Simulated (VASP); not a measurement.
# CaB3 (Pnn2) in VASP: relaxation of cell and atoms with PBE

Aim: the relaxation of cell and atoms of CaB3 with PBE.

Program: VASP 6.6.1. These are calculated values, not measurements. Logs are shortened: lines on timing, memory, paths and dates and some standing lists are left out, and cuts for length are marked.

### Step 1. The cell of the first run

It takes space group Pnn2 (No. 34, orthorhombic). The conventional cell has a = 5.007 Å, b = 6.255 Å, c = 3.436 Å, α = 90.00°, β = 90.00°, γ = 90.00°. Ca (site symmetry 2) has 8 B at 2.09 to 2.65 Å within 2.8 Å. B (site symmetry 1) has 3 B at 1.91 to 2.75 Å and 3 Ca at 2.09 to 2.59 Å within 2.8 Å. Within 2.5 Å of B (site symmetry 2) lie 2 B at 1.91 Å.

The cell was generated, and may not be a known phase.

### Step 2. Relaxation of cell and atoms, PBE

Input file INCAR:

```
  PREC = Accurate
  ENCUT = 600
  EDIFF = 1E-6
  ISMEAR = 0
  SIGMA = 0.1
  LREAL = False
  LASPH = True
  NELM = 60
  ALGO = Normal
  ISIF = 3
  LWAVE = False
  LCHARG = False
  GGA = PE
  IBRION = 2
  NSW = 90
  EDIFFG = -0.04
```

Input file KPOINTS:

```
Automatic mesh
0
Gamma
  4 4 6
```

Input file POSCAR:

```
CaB3
1.0
    5.0066590297      0.0000000000      0.0000000000
    0.0000000000      6.2546223951      0.0000000000
    0.0000000000      0.0000000000      3.4362237524
Ca B
2 6
Direct
    0.5000000000      0.5000000000      0.5854271316
    0.0000000000      0.0000000000      0.0854271316
    0.2500000000      0.3603015453      0.0000000000
    0.7500000000      0.6396984547      0.0000000000
    0.2500000000      0.8603015453      0.5000000000
    0.7500000000      0.1396984547      0.5000000000
    0.5000000000      0.0000000000      0.8333333333
    0.0000000000      0.5000000000      0.3333333333
```

Potentials or basis: VASP PAW PBE potentials, release 64 (Ca_sv, B).

The run is started by

```console
cat potpaw_PBE.64/Ca_sv/POTCAR potpaw_PBE.64/B/POTCAR > POTCAR
mpirun -np 1 vasp_std > vasp.out
```

OUTCAR:

```text
PREC = Accurate
   ENCUT = 600
   EDIFF = 1E-6
   ISMEAR = 0
   LREAL = False
   LASPH = True
   NELM = 60
   ISIF = 3
   GGA = PE
   IBRION = 2
   NSW = 90
   EDIFFG = -0.04

 ion  position               nearest neighbor table
   1  0.500  0.500  0.585-   3 2.09   4 2.09   3 2.53   4 2.53   5 2.59   6 2.59   8 2.65   8 2.65

   2  0.000  0.000  0.085-   5 2.09   6 2.09   5 2.53   6 2.53   3 2.59   4 2.59   7 2.65   7 2.65

   3  0.250  0.360  0.000-   8 1.91   1 2.09   1 2.53   2 2.59
   4  0.750  0.640  0.000-   8 1.91   1 2.09   1 2.53   2 2.59
   5  0.250  0.860  0.500-   7 1.91   2 2.09   2 2.53   1 2.59
   6  0.750  0.140  0.500-   7 1.91   2 2.09   2 2.53   1 2.59
   7  0.500  0.000  0.833-   5 1.91   6 1.91   2 2.65   2 2.65
   8  0.000  0.500  0.333-   3 1.91   4 1.91   1 2.65   1 2.65

  LATTYP: Found a simple orthorhombic cell.
 ALAT       =     3.4362237524
 B/A-ratio  =     1.4570235789
 C/A-ratio  =     1.8202023051

  Lattice vectors:

 A1 = (   0.0000000000,   0.0000000000,   3.4362237524)
 A2 = (   5.0066590297,   0.0000000000,   0.0000000000)
 A3 = (   0.0000000000,   6.2546223951,   0.0000000000)

Analysis of symmetry for initial positions (statically):
=====================================================================
 Subroutine PRICEL returns:
 Original cell was already a primitive cell.

 Routine SETGRP: Setting up the symmetry group for a
 simple orthorhombic supercell.

 Subroutine GETGRP returns: Found  4 space group operations
 (whereof  2 operations were pure point group operations)
 out of a pool of  8 trial point group operations.

The static configuration has the point symmetry C_2 .
 The point group associated with its full space group is C_2v.

Analysis of symmetry for dynamics (positions and initial velocities):
=====================================================================
 Subroutine PRICEL returns:
 Original cell was already a primitive cell.

 Routine SETGRP: Setting up the symmetry group for a
 simple orthorhombic supercell.

 Subroutine GETGRP returns: Found  4 space group operations
 (whereof  2 operations were pure point group operations)
 out of a pool of  8 trial point group operations.

The dynamic configuration has the point symmetry C_2 .
 The point group associated with its full space group is C_2v.

 Subroutine INISYM returns: Found  4 space group operations
 (whereof  2 operations are pure point group operations),
 and found     1 'primitive' translations

----------------------------------------------------------------------------------------

                                     Primitive cell

  volume of cell :     107.6045

  direct lattice vectors                    reciprocal lattice vectors
     5.006659030  0.000000000  0.000000000     0.199733993  0.000000000  0.000000000
     0.000000000  6.254622395  0.000000000     0.000000000  0.159881754  0.000000000
     0.000000000  0.000000000  3.436223752     0.000000000  0.000000000  0.291017137

  length of vectors
     5.006659030  6.254622395  3.436223752     0.199733993  0.159881754  0.291017137

  position of ions in fractional coordinates (direct lattice)
     0.500000000  0.500000000  0.585427132
     0.000000000  0.000000000  0.085427132
     0.250000000  0.360301545  0.000000000
     0.750000000  0.639698455  0.000000000
     0.250000000  0.860301545  0.500000000
     0.750000000  0.139698455  0.500000000
     0.500000000  0.000000000  0.833333333
     0.000000000  0.500000000  0.333333333

  ion indices of the primitive-cell ions
   primitive index   ion index
                 1           1
                 2           2
                 3           3
                 4           4
                 5           5
                 6           6
                 7           7
                 8           8

----------------------------------------------------------------------------------------

 KPOINTS: Automatic mesh

Automatic generation of k-mesh.
 Grid dimensions read from file:
 generate k-points for:    4    4    6

 Generating k-lattice:

  Cartesian coordinates                     Fractional coordinates (reciprocal lattice)
     0.049933498  0.000000000  0.000000000     0.250000000  0.000000000  0.000000000
     0.000000000  0.039970439  0.000000000     0.000000000  0.250000000  0.000000000
     0.000000000  0.000000000  0.048502856     0.000000000  0.000000000  0.166666667

  Length of vectors
     0.049933498  0.039970439  0.048502856

  Shift w.r.t. Gamma in fractional coordinates (k-lattice)
     0.000000000  0.000000000  0.000000000

 Subroutine IBZKPT returns following result:
 ===========================================

 Found     36 irreducible k-points:

 Following reciprocal coordinates:
            Coordinates               Weight
  0.000000  0.000000  0.000000      1.000000
  0.250000  0.000000  0.000000      2.000000
  0.500000  0.000000  0.000000      1.000000
  0.000000  0.250000  0.000000      2.000000
  0.250000  0.250000  0.000000      4.000000
  0.500000  0.250000  0.000000      2.000000
[... 16 lines left out ...]
  0.250000  0.250000  0.333333      8.000000
  0.500000  0.250000  0.333333      4.000000
 [... further k-points ...]
   k-points           NKPTS =     36   k-points in BZ     NKDIM =     36   number of bands    NBANDS=     24
   number of dos      NEDOS =    301   number of ions     NIONS =      8
   total plane-waves  NPLWV =  56000
   dimension x,y,z NGX =    40 NGY =   50 NGZ =   28
   dimension x,y,z NGXF=    80 NGYF=  100 NGZF=   56
   ions per type =               2   6
   NGX,Y,Z   is equivalent  to a cutoff of  13.28, 13.29, 13.55 a.u.
   NGXF,Y,Z  is equivalent  to a cutoff of  26.56, 26.58, 27.09 a.u.
 SYSTEM =  unknown system
   PREC   = accura    normal or accurate (medium, high low for compatibility)
   ISTART =      0    job   : 0-new  1-cont  2-samecut
   ICHARG =      2    charge: 1-file 2-atom 10-const
   ISPIN  =      1    spin polarized calculation?
   LNONCOLLINEAR =      F non collinear calculations
   LSORBIT =      F    spin-orbit coupling
   LASPH  =      T    aspherical Exc in radial PAW
   ENCUT  =  600.0 eV  44.10 Ry    6.64 a.u.  10.00 12.49  6.86*2*pi/ulx,y,z
   NELM   =     60;   NELMIN=  2; NELMDL= -5     # of ELM steps
   EDIFF  = 0.1E-05   stopping-criterion for ELM
   LREAL  =      F    real-space projection
   EDIFFG = -.4E-01   stopping-criterion for IOM
   NSW    =     90    number of steps for IOM
   IBRION =      2    ionic relax: 0-MD 1-quasi-New 2-CG
   NFREE  =      1    steps in history (QN), initial steepest desc. (CG)
   ISIF   =      3    stress and relaxation
   ISYM   =      2    0-nonsym 1-usesym 2-fastsym
   POTIM  = 0.5000    time-step for ionic-motion
   TEBEG  =    0.0;   TEEND  =   0.0 temperature during run
   PSTRESS=    0.0 pullay stress
   NELECT =      38.0000    total number of electrons
   NUPDOWN=      -1.0000    fix difference up-down
   EMIN   =  10.00;   EMAX   =-10.00  energy-range for DOS
   EFERMI =   0.00;   METHOD = LEGACY
   ISMEAR =     0;   SIGMA  =   0.10  broadening in eV -4-tet -1-fermi 0-gaus
   EFERMI_NEDOS =   21; number of points for ismear=-14 and -15
   IALGO  =     38    algorithm
   IMIX   =      4    mixing-type and parameters
     AMIX     =   0.40;   BMIX     =  1.00
     AMIX_MAG =   1.60;   BMIX_MAG =  1.00
  volume/ion in A,a.u.               =      13.45        90.77
  Fermi-wavevector in a.u.,A,eV,Ry     =   1.157158  2.186711 18.218388  1.339014
  Thomas-Fermi vector in A             =   2.293771
   LORBIT       =      0    0 simple, 1 ext, 2 COOP (PROOUT), +10 PAW based schemes
   GGA     = PE    functional components
   LHFCALC =     F    Hartree Fock is set to
   AEXX    =    0.0000 exact exchange contribution
   IVDW    =     0    specifies the selected vdW correction
   LEPSILON=     F    determine dielectric tensor
   LRPA    =     F    only Hartree local field effects (RPA)
 conjugate gradient relaxation of ions
 non-spin polarized calculation
 Gauss-broadening in eV      SIGMA  =   0.10
  energy-cutoff  :      600.00
  volume of cell :      107.60
 maximum number of plane-waves:      3616
 NGX is ok and might be reduce to    40

--------------------------------------- Ionic step        1  -------------------------------------------

 number of electron      37.9999995 magnetization

 Free energy of the ion-electron system (eV)
  ---------------------------------------------------
  ext. energy  EPLUGINS =         0.00000000
  ---------------------------------------------------
  free energy    TOTEN  =       -27.61180391 eV

  energy without entropy =      -27.58198041  energy(sigma->0) =      -27.59689216

------------------------ aborting loop because EDIFF is reached ----------------------------------------

  FORCE on cell =-STRESS in cart. coord.  units (eV):
  Direction    XX          YY          ZZ          XY          YZ          ZX
  --------------------------------------------------------------------------------------
  -------------------------------------------------------------------------------------
  Total        8.6333683     -3.0758912     12.2159870      0.0000000      0.0000000      0.0000000
  in kB      128.5465137    -45.7984738    181.8899053      0.0000000      0.0000000      0.0000000
  external PRESSURE =      88.2126484 kB  Pullay stress =       0.0000000 kB
[... 1422 lines left out ...]
     23       6.9433      0.00000
     24       6.9446      0.00000

 [... further k-points ...]

[... ionic steps 4 to 39 ...]

--------------------------------------- Ionic step       40  -------------------------------------------

 number of electron      37.9999996 magnetization

------------------------ aborting loop because EDIFF is reached ----------------------------------------

  FORCE on cell =-STRESS in cart. coord.  units (eV):
  Direction    XX          YY          ZZ          XY          YZ          ZX
  --------------------------------------------------------------------------------------
  -------------------------------------------------------------------------------------
  Total       -0.2333651     -0.0860646      0.2728171      0.0000000      0.0000000      0.0000000
  in kB       -3.5017211     -1.2914284      4.0937120      0.0000000      0.0000000      0.0000000
  external PRESSURE =      -0.2331458 kB  Pullay stress =       0.0000000 kB
[... 69 lines left out ...]
  energy  without entropy=      -42.7105071573  energy(sigma->0) =      -42.71494454

--------------------------------------- Ionic step       42  -------------------------------------------

 number of electron      37.9999996 magnetization

 Free energy of the ion-electron system (eV)
  ---------------------------------------------------
  ext. energy  EPLUGINS =         0.00000000
  ---------------------------------------------------
  free energy    TOTEN  =       -42.72017429 eV

  energy without entropy =      -42.71144742  energy(sigma->0) =      -42.71581085

 E-fermi :   3.3630     XC(G=0):  -9.9517

 val. band max:        3.3606330477   @ k =   0.2500   0.0000   0.3333
 cond. band min:       3.3675133448   @ k =   0.0000   0.0000   0.1667
 fundamental gap:      0.0068802971
 Fermi energy:         3.3629705119

 k-point     1 :       0.0000    0.0000    0.0000
  band No.  band energies     occupation
      1     -36.5845      2.00000
      2     -36.5807      2.00000
      3     -17.7215      2.00000
      4     -17.6812      2.00000
      5     -17.5710      2.00000
      6     -17.5226      2.00000
[... 674 lines left out ...]
  FREE ENERGIE OF THE ION-ELECTRON SYSTEM (eV)
  ---------------------------------------------------
  free  energy   TOTEN  =       -42.7201742854 eV

  energy  without entropy=      -42.7114474173  energy(sigma->0) =      -42.71581085

 reached required accuracy - stopping structural energy minimisation
```

Wall time 27 min (1 thread of Intel Xeon 6975P-C (Granite Rapids), shared host); peak memory 0.29 GiB.

What came out:

```yaml
Free_energy: -42.7202 eV
Relaxed_volume: 13.36 Å³/atom
Relaxed_cell: a = 6.014 Å, b = 5.844 Å, c = 3.042 Å, α = 90.00°, β = 90.00°, γ = 90.00°
Space_group_after_relaxing_to_0.1_Å: Immm (No. 71)
Energy_gained_by_relaxing: 1888.5 meV/atom
Ionic_steps: 42
Pressure_after_relaxing: -0.2 GPa
Largest_force_after_relaxing: 0.022 eV/Å
Band_gap_on_the_k_mesh: zero (bands 19 and 20 overlap by 3.05 eV)
```

Forces on the atoms (eV/Å):
```
Ca   0.000  0.000 -0.008
Ca   0.000  0.000 -0.008
B   -0.003 -0.022 -0.003
B    0.003  0.022 -0.003
B    0.003 -0.022 -0.003
B   -0.003  0.022 -0.003
B    0.000  0.000  0.014
B    0.000  0.000  0.014
```

Step by step:
```
step  energy change (eV)  largest force (eV/Å)  pressure (GPa)  volume (Å³)
   1              0.0000                5.0756            8.82       107.60
   3             -4.4495                1.8133            1.31       122.60
   5             -5.3330                2.1490            5.09       128.79
   7             -6.4138                1.4914           -6.02       151.96
   9             -8.1335                1.7875           -8.47       157.38
  11             -8.3659                1.1422           -8.68       159.49
  13             -8.7171                1.2901           -4.60       151.81
  15             -9.9110                4.4942            0.33       124.77
  17             -9.9412                6.6102            4.19       117.20
  19             -9.9707                8.8773           10.97       106.91
  21            -10.3109                8.7267           15.15        99.54
  23            -10.2646                8.7740           17.39        97.10
  25            -11.3073                6.5974           12.17        97.69
  27            -13.3676                3.8559           -1.07       100.31
  29            -13.8784                3.3237           -1.21       100.70
  31            -14.6952                2.0577            4.32       100.33
  33            -14.8791                1.0693            2.63       101.34
  35            -15.0134                0.5181            1.26       103.21
  37            -15.0621                0.3566           -0.56       105.46
  39            -15.0971                0.2699            0.29       106.41
  41            -15.1076                0.0900           -0.26       107.07
  42            -15.1084                0.0221           -0.22       106.92
```

Final structure:
```
Ca B
1.0
     6.01442    0.00000    0.00000
     0.00000    5.84446    0.00000
     0.00000    0.00000    3.04169
Ca B
2 6
Direct
  0.50000 0.50000 0.48019
  0.00000 0.00000 0.98019
  0.13450 0.50179 0.97958
  0.86550 0.49821 0.97958
  0.36550 0.00179 0.47958
  0.63450 0.99821 0.47958
  0.50000 0.00000 0.97941
  0.00000 0.50000 0.47941
```

Caveat: a cell axis changed by over 15 % at a fixed basis, so the end point is rough.
